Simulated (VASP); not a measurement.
# PdPt3S8 (P-3m1) in VASP: a series of runs, part 2 of 2

VASP 6.6.1.

## (5) Single point, PBEsol

Contents of INCAR:

```
SYSTEM = PdPt3S8
PREC = Accurate
ENCUT = 520
EDIFF = 1E-6
ISMEAR = 0
SIGMA = 0.02
LREAL = .False.
LASPH = .True.
NELM = 100
ALGO = Normal
ISIF = 2
LWAVE = .False.
LCHARG = .True.
GGA = PS
LELF = .True.
LVHAR = .True.
NBANDS = 56
```

Contents of KPOINTS:

```
Automatic mesh
0
Gamma
  6 6 4
  0 0 0
```

Contents of POSCAR:

```
PdPt3S8
1.0
    7.1443838201      0.0000000000      0.0000000000
   -3.5721919100      6.1872178826      0.0000000000
    0.0000000000      0.0000000000      6.4599378000
Pd Pt S
1 3 8
Direct
    0.0000000000      0.0000000000      0.0000000000
    0.0000000000      0.5000000000      0.0000000000
    0.5000000000      0.5000000000      0.0000000000
    0.5000000000      0.0000000000      0.0000000000
    0.3333333333      0.6666666667      0.8095100000
    0.3342440000      0.1671220000      0.8095150000
    0.8328780000      0.6657560000      0.8095150000
    0.8328780000      0.1671220000      0.8095150000
    0.1671220000      0.8328780000      0.1904850000
    0.1671220000      0.3342440000      0.1904850000
    0.6657560000      0.8328780000      0.1904850000
    0.6666666667      0.3333333333      0.1904900000
```

Potentials or basis: VASP PAW PBE potentials, release 64 (Pd, Pt, S).

Run with:

```
$ cat potpaw_PBE.64/Pd/POTCAR potpaw_PBE.64/Pt/POTCAR potpaw_PBE.64/S/POTCAR > POTCAR
$ mpirun -np 1 vasp_std > vasp.out
```

OUTCAR:

```text
SYSTEM = PdPt3S8
   PREC = Accurate
   ENCUT = 520
   EDIFF = 1E-6
   ISMEAR = 0
   LREAL = .False.
   LASPH = .True.
   NELM = 100
   ISIF = 2
   GGA = PS

 ion  position               nearest neighbor table
   1  0.000  0.000  0.000-   8 2.41   9 2.41   7 2.41  10 2.41   6 2.41  11 2.41
   2  0.000  0.500  0.000-   7 2.40  10 2.40   9 2.40   8 2.40   5 2.40  12 2.40
   3  0.500  0.500  0.000-   6 2.40  11 2.40  10 2.40   7 2.40   5 2.40  12 2.40
   4  0.500  0.000  0.000-   6 2.40  11 2.40   9 2.40   8 2.40   5 2.40  12 2.40
   5  0.333  0.667  0.810-   4 2.40   2 2.40   3 2.40
   6  0.334  0.167  0.810-   4 2.40   3 2.40   1 2.41
   7  0.833  0.666  0.810-   2 2.40   3 2.40   1 2.41
   8  0.833  0.167  0.810-   2 2.40   4 2.40   1 2.41
   9  0.167  0.833  0.190-   2 2.40   4 2.40   1 2.41
  10  0.167  0.334  0.190-   2 2.40   3 2.40   1 2.41
  11  0.666  0.833  0.190-   4 2.40   3 2.40   1 2.41
  12  0.667  0.333  0.190-   4 2.40   2 2.40   3 2.40

  LATTYP: Found a hexagonal cell.
 ALAT       =     7.1443838201
 C/A-ratio  =     0.9041980334

[... 213 lines left out ...]
      5      -9.1237      2.00000
      6      -9.0405      2.00000
[... 1405 lines left out ...]
     55       9.9660      0.00000
     56      10.2075      0.00000

------------------------ aborting loop because EDIFF is reached ----------------------------------------

  FORCE on cell =-STRESS in cart. coord.  units (eV):
  Direction    XX          YY          ZZ          XY          YZ          ZX
  --------------------------------------------------------------------------------------
  -------------------------------------------------------------------------------------
  Total       -7.4027488     -7.4027488     -4.8620297     -0.0000000      0.0000000     -0.0000000
  in kB      -41.5350820    -41.5350820    -27.2797046     -0.0000000      0.0000000     -0.0000000
  external PRESSURE =     -36.7832895 kB  Pullay stress =       0.0000000 kB

 VOLUME and BASIS-vectors are now :
 -----------------------------------------------------------------------------
  energy-cutoff  :      520.00
  volume of cell :      285.55
      direct lattice vectors                 reciprocal lattice vectors
     7.144383820  0.000000000  0.000000000     0.139970084  0.080811765  0.000000000
    -3.572191910  6.187217883  0.000000000     0.000000000  0.161623531  0.000000000
     0.000000000  0.000000000  6.459937800     0.000000000  0.000000000  0.154800252

 POSITION                                       TOTAL-FORCE (eV/Angst)
 -----------------------------------------------------------------------------------
      0.00000      0.00000      0.00000        -0.000000      0.000000      0.000000
     -1.78610      3.09361      0.00000        -0.000000      0.000000      0.000000
      1.78610      3.09361      0.00000        -0.000000      0.000000      0.000000
      3.57219      0.00000      0.00000        -0.000000      0.000000      0.000000
     -0.00000      4.12481      5.22938        -0.000000      0.000000      0.434070
      1.79098      1.03402      5.22942         0.011149      0.006437      0.432491
      3.57219      4.11918      5.22942        -0.000000     -0.012874      0.432491
      5.35341      1.03402      5.22942        -0.011149      0.006437      0.432491
     -1.78122      5.15320      1.23052         0.011149     -0.006437     -0.432491
      0.00000      2.06804      1.23052         0.000000      0.012874     -0.432491
      1.78122      5.15320      1.23052        -0.011149     -0.006437     -0.432491
      3.57219      2.06241      1.23055        -0.000000     -0.000000     -0.434070
 -----------------------------------------------------------------------------------
    total drift:                                0.000000     -0.000000      0.000000

  FREE ENERGIE OF THE ION-ELECTRON SYSTEM (eV)
  ---------------------------------------------------
  free  energy   TOTEN  =       -66.1451090741 eV

  energy  without entropy=      -66.1451090741  energy(sigma->0) =      -66.14510907
```

stdout:

```text
POSCAR found type information on POSCAR PdPtS
 POSCAR found :  3 types and      12 ions
 scaLAPACK will be used
 -----------------------------------------------------------------------------
|                                                                             |
|                                                                             |
|     You enforced a specific xc type in the INCAR file but a different       |
|     I HOPE YOU KNOW WHAT YOU ARE DOING!                                     |
|                                                                             |
 -----------------------------------------------------------------------------

 LDA part: xc-table for (Slater+PW92), standard interpolation
 POSCAR, INCAR and KPOINTS ok, starting setup
 FFT: planning ... GRIDC
 FFT: planning ... GRID_SOFT
 FFT: planning ... GRID
 WAVECAR not read
 entering main loop
```

It took 15 min on 1 thread of Oxide Virtual Turin-like, shared host; peak memory 0.54 GiB.

What came out:

```
Free energy            : -66.1451 eV
Pressure               : -3.7 GPa
Largest force          : 0.434 eV/Å
Band gap on the k mesh : 1.05 eV, indirect (least direct gap 1.18 eV)
```

Forces in eV/Å, atoms in the order of the input:
```
Pd   0.000  0.000  0.000
Pt   0.000  0.000  0.000
Pt   0.000  0.000  0.000
Pt   0.000  0.000  0.000
S    0.000  0.000  0.434
S    0.011  0.006  0.432
S    0.000 -0.013  0.432
S   -0.011  0.006  0.432
S    0.011 -0.006 -0.432
S    0.000  0.013 -0.432
S   -0.011 -0.006 -0.432
S    0.000  0.000 -0.434
```

Stress tensor (GPa, compression positive):
```
-4.15  0.00  0.00
 0.00 -4.15  0.00
 0.00  0.00 -2.73
```

Levels at points of the mesh, in eV from the valence-band top:
```
           k point  band 41  band 42  band 43  band 44  band 45  band 46  band 47  band 48
(0.00, 0.00, 0.00)    -1.05    -0.42    -0.38    -0.38     2.07     2.07     2.48     2.70
(0.50, 0.00, 0.00)    -0.45    -0.33    -0.29    -0.23     1.09     1.57     1.62     1.72
(0.00, 0.00, 0.50)    -1.16    -0.79    -0.39    -0.39     2.12     2.12     2.61     2.69
(0.50, 0.00, 0.50)    -0.48    -0.46    -0.45    -0.26     1.07     1.54     1.65     1.80
```

Caveat: the PAW data sets were made with another functional, which shifts forces and pressure a little; spin-orbit coupling is left out, which moves the levels of the heavy elements; this functional lacks dispersion, which binds the layers, so the pressure and a relaxed spacing across them are unreliable. A k mesh can miss the band edges.

## (6) Summary

```tsv
level	k mesh	smearing	gap on the mesh (eV)	pressure (GPa)	largest force (eV/Å)
PBE	3 × 3 × 4	gaussian 0.1 eV	1.34	-0.3	0.04
PBE	6 × 6 × 4	gaussian 0.02 eV	1.09	-0.3	0.04
PBEsol	6 × 6 × 4	gaussian 0.02 eV	1.05	-3.7	0.43
```

Alike in all rows: task single point; potentials or basis VASP PAW PBE potentials, release 64 (Pd, Pt, S); no spin polarisation; cell as given; cutoff (eV) 520.

On the cell as given the gap runs from 1.05 eV (PBEsol) to 1.34 eV (PBE); the meshes differ, which moves gaps too. The pressure there spans -3.7 GPa (PBEsol) to -0.3 GPa (PBE); a positive pressure means that this level wants a larger cell, a negative one a smaller.

Caveats: spin-orbit coupling is left out, which moves the levels of the heavy elements; this functional lacks dispersion, which binds the layers, so the pressure and a relaxed spacing across them are unreliable; the PAW data sets were made with another functional, which shifts forces and pressure a little (some runs).

Total energies depend on the potentials used, so only differences within one code and one set of settings carry meaning.
